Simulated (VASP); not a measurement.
Wanted: the native input for a VASP 6.6.1 run.

* Task: single point
* Functional: r2SCAN
* Potentials or basis: VASP PAW PBE potentials, release 64 (Al, N)
* Cutoff: 660 eV
* k mesh: 6 × 6 × 3
* Occupations: gaussian, width 0.01 eV
* Spin: no spin polarisation
* Dipole correction: no
* Further INCAR settings: ALGO = Normal; EDIFF = 1e-06; NBANDS = 16

AlN:

```
CELL_PARAMETERS angstrom
3.10662 0.00000 0.00000
-1.55331 2.69041 0.00000
0.00000 0.00000 4.97846
ATOMIC_POSITIONS crystal
Al 0.33333 0.66667 0.99920
Al 0.66667 0.33333 0.49920
N 0.33333 0.66667 0.38080
N 0.66667 0.33333 0.88080
```

One way to write it, as run:

POSCAR

```
AlN
1.0
    3.1066201343      0.0000000000      0.0000000000
   -1.5533100672      2.6904119562      0.0000000000
    0.0000000000      0.0000000000      4.9784646359
Al N
2 2
Direct
    0.3333333333      0.6666666667     -0.0008016707
    0.6666666667      0.3333333333      0.4991983293
    0.3333333333      0.6666666667      0.3808016707
    0.6666666667      0.3333333333      0.8808016707
```

INCAR.step1

```
  ALGO = Normal
  EDIFF = 1E-5
  ENCUT = 660
  GGA = PE
  GGA_COMPAT = F
  ISMEAR = 0
  LASPH = T
  LCHARG = F
  LREAL = F
  LWAVE = T
  NBANDS = 16
  NELM = 120
  PREC = Accurate
  SIGMA = 0.01
```

INCAR.step2

```
  ALGO = Normal
  EDIFF = 1E-6
  ENCUT = 660
  GGA_COMPAT = F
  ISIF = 2
  ISMEAR = 0
  ISTART = 1
  LASPH = T
  LCHARG = F
  LMIXTAU = T
  LREAL = F
  LWAVE = F
  METAGGA = R2SCAN
  NBANDS = 16
  NELM = 120
  PREC = Accurate
  SIGMA = 0.01
```

KPOINTS

```
k-points
0
Gamma
  6 6 3
```

Potentials or basis: VASP PAW PBE potentials, release 64 (Al, N).

Command:

```console
$ cat potpaw_PBE.64/Al/POTCAR potpaw_PBE.64/N/POTCAR > POTCAR
$ cp INCAR.step1 INCAR
$ mpirun -np 1 vasp_std > vasp.out
$ cp INCAR.step2 INCAR
$ mpirun -np 1 vasp_std > vasp.out
```

It gave:

| Item | Value |
| --- | --- |
| Pressure | -0.3 GPa |
| Band gap on the k mesh | 4.92 eV |

Caveat: the k points lie up to 0.42 Å⁻¹ apart; the PAW data sets were made with another functional, which shifts forces and pressure a little.

Run time: 73 s on 1 thread of Intel(R) Xeon(R) Processor (Emerald Rapids) (shared host), peak memory 0.18 GiB.
